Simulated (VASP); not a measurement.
Runs of VASP 6.6.1 on MgO. The structure is that of space group Fm-3m (No. 225), or close to it. The cells are those of the table. 

```csv
task,cell,gap on the mesh (eV),pressure (GPa)
relaxation of cell and atoms,"relaxed to 30 GPa from a = 2.980 Å, angles 60.0°, 2 atoms",6.14,30.0
relaxation of cell and atoms,"relaxed to 50 GPa from a = 2.980 Å, angles 60.0°, 2 atoms",6.90,50.0
single point,"a = 2.781 Å, angles 60.0°, 2 atoms",6.90,(a)
single point,"a = 2.842 Å, angles 60.0°, 2 atoms",6.12,29.6
```

Alike in all rows: level PBEsol; potentials or basis VASP PAW PBE potentials, release 64 (Mg, O); no spin polarisation; k mesh 10 × 10 × 10; cutoff (eV) 600; smearing gaussian 0.01 eV.

Task: Fill in the values left out.

Result: (a) 49.9.

Caveats: the PAW data sets were made with another functional, which shifts forces and pressure a little; the cell is relaxed towards a set pressure, so the run minimises the enthalpy, not the energy (at least some runs); the cell stands under pressure (at least some runs).

Wall times with 2 atoms in the input: PBEsol single point (2 runs), 5.5 to 6 s each; PBEsol cell relaxation (2 runs), 14 to 25 s each. They ran on one MPI rank of Intel Xeon Platinum 8375C (Ice Lake). Launch command: `mpirun -np 1 vasp_std > vasp.out`. Each time covers all that its run computed. The hosts were shared with other jobs.
